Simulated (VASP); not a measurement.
# TePb (Fm-3m) in VASP: further runs

The runs below take TePb through single point, with HSE06.

Everything below comes from runs of VASP 6.6.1. Logs are shortened: lines on timing, memory, paths and dates and some standing lists are left out, and cuts for length are marked.

### Step 1. The cell of the first run

It takes space group Fm-3m (No. 225, cubic). Conventional cell: a = 6.405 Å, b = 6.405 Å, c = 6.405 Å, α = 90.00°, β = 90.00°, γ = 90.00°. Pb (site symmetry m-3m) has 6 Te at 3.20 Å within 4.2 Å. Te (site symmetry m-3m) has 6 Pb at 3.20 Å within 4.2 Å.

### Step 2. Single point, HSE06 (strain -2.0%)

POSCAR reads:

```
TePb
1.0
    0.0000000000      3.2024801118      3.2024801118
    3.2024801118      0.0000000000      3.2024801118
    3.2024801118      3.2024801118      0.0000000000
Pb Te
1 1
Direct
    0.0000000000      0.0000000000      0.0000000000
    0.5000000000      0.5000000000      0.5000000000
```

INCAR.step1 reads:

```
  PREC = Accurate
  ENCUT = 520
  EDIFF = 1E-5
  ISMEAR = 0
  SIGMA = 0.01
  LREAL = F
  LASPH = T
  NELM = 80
  ALGO = Normal
  ISIF = 2
  LWAVE = T
  LCHARG = F
  GGA = PE
  NBANDS = 17
```

INCAR.step2 reads:

```
  PREC = Accurate
  ENCUT = 520
  EDIFF = 1E-6
  ISMEAR = 0
  SIGMA = 0.01
  LREAL = F
  LASPH = T
  NELM = 80
  ALGO = Normal
  ISIF = 2
  LWAVE = F
  LCHARG = F
  GGA = PE
  LHFCALC = T
  HFSCREEN = 0.2079
  PRECFOCK = Normal
  ISTART = 1
  NBANDS = 17
```

KPOINTS reads:

```
regular mesh
0
Gamma
  6 6 6
```

Potentials or basis: VASP PAW PBE potentials, release 64 (Pb_d, Te).

The run is started by

```sh
cat potpaw_PBE.64/Pb_d/POTCAR potpaw_PBE.64/Te/POTCAR > POTCAR
cp INCAR.step1 INCAR
mpirun -np 1 vasp_std > vasp.out
cp INCAR.step2 INCAR
mpirun -np 1 vasp_std > vasp.out
```

OUTCAR:

```text
PREC = Accurate
   ENCUT = 520
   EDIFF = 1E-6
   ISMEAR = 0
   LREAL = F
   LASPH = T
   NELM = 80
   ISIF = 2
   GGA = PE
   LHFCALC = T
   HFSCREEN = 0.2079
   PRECFOCK = Normal
   ISTART = 1

 ion  position               nearest neighbor table
   1  0.000  0.000  0.000-   2 3.20   2 3.20   2 3.20   2 3.20   2 3.20   2 3.20
   2  0.500  0.500  0.500-   1 3.20   1 3.20   1 3.20   1 3.20   1 3.20   1 3.20

  LATTYP: Found a face centered cubic cell.
 ALAT       =     6.4049602236

  Lattice vectors:

 A1 = (   0.0000000000,   3.2024801118,   3.2024801118)
 A2 = (   3.2024801118,   0.0000000000,   3.2024801118)
 A3 = (   3.2024801118,   3.2024801118,   0.0000000000)

Analysis of symmetry for initial positions (statically):
=====================================================================
 Subroutine PRICEL returns:
 Original cell was already a primitive cell.

 Routine SETGRP: Setting up the symmetry group for a
 face centered cubic supercell.

 Subroutine GETGRP returns: Found 48 space group operations
 (whereof 48 operations were pure point group operations)
 out of a pool of 48 trial point group operations.

The static configuration has the point symmetry O_h .

Analysis of symmetry for dynamics (positions and initial velocities):
=====================================================================
 Subroutine PRICEL returns:
 Original cell was already a primitive cell.

 Routine SETGRP: Setting up the symmetry group for a
 face centered cubic supercell.

 Subroutine GETGRP returns: Found 48 space group operations
 (whereof 48 operations were pure point group operations)
 out of a pool of 48 trial point group operations.

The dynamic configuration has the point symmetry O_h .

 Subroutine INISYM returns: Found 48 space group operations
 (whereof 48 operations are pure point group operations),
 and found     1 'primitive' translations

----------------------------------------------------------------------------------------

                                     Primitive cell

  volume of cell :      65.6885

  direct lattice vectors                    reciprocal lattice vectors
     0.000000000  3.202480112  3.202480112    -0.156128995  0.156128995  0.156128995
     3.202480112  0.000000000  3.202480112     0.156128995 -0.156128995  0.156128995
     3.202480112  3.202480112  0.000000000     0.156128995  0.156128995 -0.156128995

  length of vectors
     4.528990807  4.528990807  4.528990807     0.270423351  0.270423351  0.270423351

  position of ions in fractional coordinates (direct lattice)
     0.000000000  0.000000000  0.000000000
     0.500000000  0.500000000  0.500000000

  ion indices of the primitive-cell ions
   primitive index   ion index
                 1           1
                 2           2

----------------------------------------------------------------------------------------

 KPOINTS: regular mesh

Automatic generation of k-mesh.
 Grid dimensions read from file:
 generate k-points for:    6    6    6

 Generating k-lattice:

  Cartesian coordinates                     Fractional coordinates (reciprocal lattice)
    -0.026021499  0.026021499  0.026021499     0.166666667  0.000000000  0.000000000
     0.026021499 -0.026021499  0.026021499     0.000000000  0.166666667  0.000000000
     0.026021499  0.026021499 -0.026021499     0.000000000  0.000000000  0.166666667

  Length of vectors
     0.045070559  0.045070559  0.045070559

  Shift w.r.t. Gamma in fractional coordinates (k-lattice)
     0.000000000  0.000000000  0.000000000

 Subroutine IBZKPT returns following result:
 ===========================================

 Found     16 irreducible k-points:

 Following reciprocal coordinates:
            Coordinates               Weight
  0.000000  0.000000  0.000000      1.000000
  0.166667  0.000000  0.000000      8.000000
  0.333333  0.000000  0.000000      8.000000
  0.500000  0.000000  0.000000      4.000000
  0.166667  0.166667  0.000000      6.000000
  0.333333  0.166667  0.000000     24.000000
[... 8 lines left out ...]
 -0.333333  0.333333  0.166667     24.000000
 -0.333333  0.500000  0.166667     12.000000
   k-points           NKPTS =     16   k-points in BZ     NKDIM =    216   number of bands    NBANDS=     17
   number of dos      NEDOS =    301   number of ions     NIONS =      2
   total plane-waves  NPLWV =  46656
   dimension x,y,z NGX =    36 NGY =   36 NGZ =   36
   dimension x,y,z NGXF=    72 NGYF=   72 NGZF=   72
   ions per type =               1   1
   NGX,Y,Z   is equivalent  to a cutoff of  13.21, 13.21, 13.21 a.u.
   NGXF,Y,Z  is equivalent  to a cutoff of  26.43, 26.43, 26.43 a.u.
 SYSTEM =  unknown system
   PREC   = accura    normal or accurate (medium, high low for compatibility)
   ISTART =      1    job   : 0-new  1-cont  2-samecut
   ICHARG =      0    charge: 1-file 2-atom 10-const
   ISPIN  =      1    spin polarized calculation?
   LNONCOLLINEAR =      F non collinear calculations
   LSORBIT =      F    spin-orbit coupling
   LASPH  =      T    aspherical Exc in radial PAW
   ENCUT  =  520.0 eV  38.22 Ry    6.18 a.u.   8.42  8.42  8.42*2*pi/ulx,y,z
   NELM   =     80;   NELMIN=  2; NELMDL=  0     # of ELM steps
   EDIFF  = 0.1E-05   stopping-criterion for ELM
   LREAL  =      F    real-space projection
   EDIFFG = 0.1E-04   stopping-criterion for IOM
   NSW    =      0    number of steps for IOM
   IBRION =     -1    ionic relax: 0-MD 1-quasi-New 2-CG
   NFREE  =      0    steps in history (QN), initial steepest desc. (CG)
   ISIF   =      2    stress and relaxation
   ISYM   =      3    0-nonsym 1-usesym 2-fastsym
   POTIM  = 0.5000    time-step for ionic-motion
   TEBEG  =    0.0;   TEEND  =   0.0 temperature during run
   PSTRESS=    0.0 pullay stress
   NELECT =      20.0000    total number of electrons
   NUPDOWN=      -1.0000    fix difference up-down
   EMIN   =  10.00;   EMAX   =-10.00  energy-range for DOS
   EFERMI =   0.00;   METHOD = LEGACY
   ISMEAR =     0;   SIGMA  =   0.01  broadening in eV -4-tet -1-fermi 0-gaus
   EFERMI_NEDOS =   21; number of points for ismear=-14 and -15
   IALGO  =     38    algorithm
   IMIX   =      1    mixing-type and parameters
     AMIX     =   0.40;   BMIX     =  1.00
     AMIX_MAG =   1.60;   BMIX_MAG =  1.00
  volume/ion in A,a.u.               =      32.84       221.64
  Fermi-wavevector in a.u.,A,eV,Ry     =   1.101341  2.081232 16.503207  1.212952
  Thomas-Fermi vector in A             =   2.237766
   LORBIT       =      0    0 simple, 1 ext, 2 COOP (PROOUT), +10 PAW based schemes
   GGA     = PE    functional components
   LHFCALC =     T    Hartree Fock is set to
   PRECFOCK=normal    Normal, Fast or Accurate (Low or Medium for compatibility)
   ENCUT4O =  -1.0   cutoff for four orbital integrals eV
   NKREDX  =     1    reduce k-point grid by
   NKREDY  =     1    reduce k-point grid by
   NKREDZ  =     1    reduce k-point grid by
   AEXX    =    0.2500 exact exchange contribution
   HFSCREEN=    0.2079 screening length (either q_TF or 0.3 A-1)
   HFSCREENC=   0.2079 screening length for correlation (either q_TF or 0.3 A-1)
   ENCUTFOCK=  -1.0 apply spherical cutoff to Coloumb kernel
   IVDW    =     0    specifies the selected vdW correction
   LEPSILON=     F    determine dielectric tensor
   LRPA    =     F    only Hartree local field effects (RPA)
 non-spin polarized calculation
 Gauss-broadening in eV      SIGMA  =   0.01
  energy-cutoff  :      520.00
  volume of cell :       65.69
 maximum number of plane-waves:      1807
 NGX is ok and might be reduce to    36

 number of electron      20.0000000 magnetization

 Free energy of the ion-electron system (eV)
  ---------------------------------------------------
  ext. energy  EPLUGINS =         0.00000000
  ---------------------------------------------------
  free energy    TOTEN  =        -8.95415604 eV

  energy without entropy =       -8.95415604  energy(sigma->0) =       -8.95415604

 E-fermi :   5.8436     XC(G=0):  -7.8534

 val. band max:        5.7315797757   @ k =   0.5000   0.0000   0.0000
 cond. band min:       6.7342251280   @ k =   0.5000   0.0000   0.0000
 fundamental gap:      1.0026453522
 Fermi energy:         5.8436495711

 k-point     1 :       0.0000    0.0000    0.0000
  band No.  band energies     occupation
      1     -12.8915      2.00000
      2     -12.8915      2.00000
      3     -12.8711      2.00000
      4     -12.8711      2.00000
      5     -12.8711      2.00000
      6      -7.8164      2.00000
[... 9 lines left out ...]
     16      12.0066      0.00000
     17      13.6179      0.00000

 k-point     2 :       0.1667    0.0000    0.0000
  band No.  band energies     occupation
      1     -12.8959      2.00000
      2     -12.8959      2.00000
      3     -12.8705      2.00000
      4     -12.8669      2.00000
      5     -12.8669      2.00000
      6      -7.5445      2.00000
[... 9 lines left out ...]
     16      12.5662      0.00000
     17      15.4341      0.00000

 k-point     3 :       0.3333    0.0000    0.0000
  band No.  band energies     occupation
      1     -12.9061      2.00000
      2     -12.9061      2.00000
      3     -12.8696      2.00000
      4     -12.8574      2.00000
      5     -12.8574      2.00000
      6      -6.7982      2.00000
[... 9 lines left out ...]
     16      14.0441      0.00000
     17      17.7671      0.00000

 k-point     4 :       0.5000    0.0000    0.0000
  band No.  band energies     occupation
      1     -12.9114      2.00000
      2     -12.9114      2.00000
      3     -12.8693      2.00000
      4     -12.8524      2.00000
      5     -12.8524      2.00000
      6      -6.1514      2.00000
[... 9 lines left out ...]
     16      15.7505      0.00000
     17      15.8083      0.00000
[... 183 lines left out ...]
      1     -12.9338      2.00000
      2     -12.8952      2.00000
      3     -12.8711      2.00000
      4     -12.8544      2.00000
      5     -12.8501      2.00000
      6      -6.2425      2.00000
[... 9 lines left out ...]
     16      15.5578      0.00000
     17      16.0870      0.00000

 k-point    15 :      -0.3333    0.3333    0.1667
  band No.  band energies     occupation
      1     -12.9373      2.00000
      2     -12.8995      2.00000
      3     -12.8636      2.00000
      4     -12.8607      2.00000
      5     -12.8460      2.00000
      6      -5.7881      2.00000
[... 9 lines left out ...]
     16      16.8420      0.00000
     17      17.0523      0.00000

 k-point    16 :      -0.3333    0.5000    0.1667
  band No.  band energies     occupation
      1     -12.9530      2.00000
      2     -12.8907      2.00000
      3     -12.8729      2.00000
      4     -12.8527      2.00000
      5     -12.8421      2.00000
      6      -5.6996      2.00000
[... 9 lines left out ...]
     16      17.3539      0.00000
     17      18.1989      0.00000

------------------------ aborting loop because EDIFF is reached ----------------------------------------

  FORCE on cell =-STRESS in cart. coord.  units (eV):
  Direction    XX          YY          ZZ          XY          YZ          ZX
  --------------------------------------------------------------------------------------
  -------------------------------------------------------------------------------------
  Total        0.9250174      0.9250174      0.9250174      0.0000000      0.0000000      0.0000000
  in kB       22.5616652     22.5616652     22.5616652      0.0000000      0.0000000      0.0000000
  external PRESSURE =      22.5616652 kB  Pullay stress =       0.0000000 kB

 VOLUME and BASIS-vectors are now :
 -----------------------------------------------------------------------------
  energy-cutoff  :      520.00
  volume of cell :       65.69
      direct lattice vectors                 reciprocal lattice vectors
     0.000000000  3.202480112  3.202480112    -0.156128995  0.156128995  0.156128995
     3.202480112  0.000000000  3.202480112     0.156128995 -0.156128995  0.156128995
     3.202480112  3.202480112  0.000000000     0.156128995  0.156128995 -0.156128995

 POSITION                                       TOTAL-FORCE (eV/Angst)
 -----------------------------------------------------------------------------------
      0.00000      0.00000      0.00000         0.000000     -0.000000      0.000000
      3.20248      3.20248      3.20248        -0.000000      0.000000     -0.000000
 -----------------------------------------------------------------------------------
    total drift:                               -0.000007      0.000004      0.000000

  FREE ENERGIE OF THE ION-ELECTRON SYSTEM (eV)
  ---------------------------------------------------
  free  energy   TOTEN  =        -8.9541560359 eV

  energy  without entropy=       -8.9541560359  energy(sigma->0) =       -8.95415604
```

Wall time 2.2 h (1 thread of Oxide Virtual Turin-like, shared host); peak memory 0.32 GiB.

Results:

```
Free energy            : -8.9542 eV
Pressure               : 2.3 GPa
Band gap on the k mesh : 1.00 eV
```

Caveat: the cell differs from its parent crystal (strain -2.0%); the structure was generated, so it needn't be the stable form of TePb; the PAW data sets were made with another functional, which shifts forces and pressure a little; spin-orbit coupling is left out, which moves the levels of the heavy elements.

### Step 3. Single point, HSE06 (strain -1.0%)

POSCAR reads:

```
TePb
1.0
    0.0000000000      3.2351584803      3.2351584803
    3.2351584803      0.0000000000      3.2351584803
    3.2351584803      3.2351584803      0.0000000000
Pb Te
1 1
Direct
    0.0000000000      0.0000000000      0.0000000000
    0.5000000000      0.5000000000      0.5000000000
```

INCAR.step1 reads:

```
PREC     = Accurate       # precision mode
ENCUT    = 520            # plane-wave cutoff, eV
EDIFF    = 1E-5           # SCF threshold, eV
ISMEAR   = 0              # smearing method
SIGMA    = 0.01           # smearing width, eV
LREAL    = False          # projectors in reciprocal space
LASPH    = True           # aspherical terms in the spheres
NELM     = 100            # most SCF steps
ALGO     = Normal         # electronic algorithm
ISIF     = 2              # what is computed and relaxed
LWAVE    = True           # write WAVECAR
LCHARG   = False          # write CHGCAR
GGA      = PE             # functional
NBANDS   = 17             # bands
```

INCAR.step2 reads:

```
PREC     = Accurate       # precision mode
ENCUT    = 520            # plane-wave cutoff, eV
EDIFF    = 1E-7           # SCF threshold, eV
ISMEAR   = 0              # smearing method
SIGMA    = 0.01           # smearing width, eV
LREAL    = False          # projectors in reciprocal space
LASPH    = True           # aspherical terms in the spheres
NELM     = 100            # most SCF steps
ALGO     = Normal         # electronic algorithm
ISIF     = 2              # what is computed and relaxed
LWAVE    = False          # write WAVECAR
LCHARG   = False          # write CHGCAR
GGA      = PE             # functional
LHFCALC  = True           # exact exchange
HFSCREEN = 0.2079         # screening, 1/A
PRECFOCK = Normal       
ISTART   = 1            
NBANDS   = 17             # bands
```

KPOINTS is that of step 2.

Potentials or basis: VASP PAW PBE potentials, release 64 (Pb_d, Te).

The run is started by

```sh
cat potpaw_PBE.64/Pb_d/POTCAR potpaw_PBE.64/Te/POTCAR > POTCAR
cp INCAR.step1 INCAR
mpirun -np 1 vasp_std > vasp.out
cp INCAR.step2 INCAR
mpirun -np 1 vasp_std > vasp.out
```

Run time: 3 h. Hardware: 1 thread of Oxide Virtual Turin-like, shared host; peak memory 0.31 GiB.

Results (log left out):

| Item | Value |
| --- | --- |
| Free energy | -8.9739 eV |
| Pressure | 0.8 GPa |
| Band gap on the k mesh | 1.09 eV |

Levels at points of the mesh, in eV from the valence-band top:
| k point | band 8 | band 9 | band 10 | band 11 | band 12 | band 13 |
| --- | --- | --- | --- | --- | --- | --- |
| (0.00, 0.00, 0.00) | -1.58 | -1.58 | -1.58 | 4.75 | 4.75 | 4.75 |
| (0.50, 0.00, 0.00) | -1.11 | -1.11 | 0.00 | 1.09 | 1.65 | 1.65 |
| (0.50, 0.50, 0.00) | -5.05 | -3.17 | -3.17 | 3.71 | 6.25 | 6.25 |

Caveat: the cell differs from its parent crystal (strain -1.0%); the structure was generated, so it needn't be the stable form of TePb; the PAW data sets were made with another functional, which shifts forces and pressure a little; spin-orbit coupling is left out, which moves the levels of the heavy elements. A k mesh can miss the band edges.
